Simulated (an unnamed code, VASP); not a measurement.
MnB4W in VASP and in the unnamed code

```
Mn B W
1.0
     3.00915    0.00000    0.00000
    -1.50458    2.60600    0.00000
     0.00000    0.00000    6.30914
Mn B W
1 4 1
Direct
  0.00000 0.00000 0.00000
  0.33333 0.66667 0.76395
  0.66667 0.33333 0.76395
  0.66667 0.33333 0.23605
  0.33333 0.66667 0.23605
  0.00000 0.00000 0.50000
```

Alike in both runs: functional PBE; k mesh 12 × 12 × 6; occupations gaussian, width 0.1 eV; collinear spin.

The unnamed code relaxed the structure, and its values are those at the end. VASP's run is a single point on that final structure, the one shown.

|  | VASP | unnamed code |
| --- | --- | --- |
| version | VASP 6.6.1 | unnamed code |
| potentials or method | VASP PAW PBE potentials, release 64 (Mn_pv, B, W_sv) | scalar-relativistic, plane waves, PAW |
| plane-wave cutoff (eV) | 500 | 420 |
| valence electrons in the cell | 39 | 41 |

```csv
,VASP,unnamed code,unnamed code less VASP
gap on the k mesh at the Fermi level (eV),none,none,-
pressure (GPa),0.4,0.0,-0.40
rms of the force components (eV/Å),0.004,0.000,-0.0037
net moment per atom (μB),0.34,0.34,0.000
size of the moment on the site where the two differ most (μB),2.11,2.01,-0.095
```

Site moments also hang on the region over which each program counts them. A gap of «none» marks a metal or a gap that the smearing closes. VASP's potentials hold 39 valence electrons a cell and the unnamed code's 41, so a difference there can come from the potentials and not from the codes.

Neither program's run includes spin-orbit coupling.

How long it took:

- unnamed code: 35 s of wall time on 1 thread of an Intel Xeon 6975P-C (Granite Rapids), started by `dft run input.yaml --threads 1 --pin off --max-ram 2560MiB --backend cpu --events-out ev --progress --plain --runs-dir out`.

Each time is that of a single run on a shared host, so it is rough. The unnamed code's time covers its whole relaxation, of 4 steps. The unnamed code was a development build. These times show the scale of the cost.
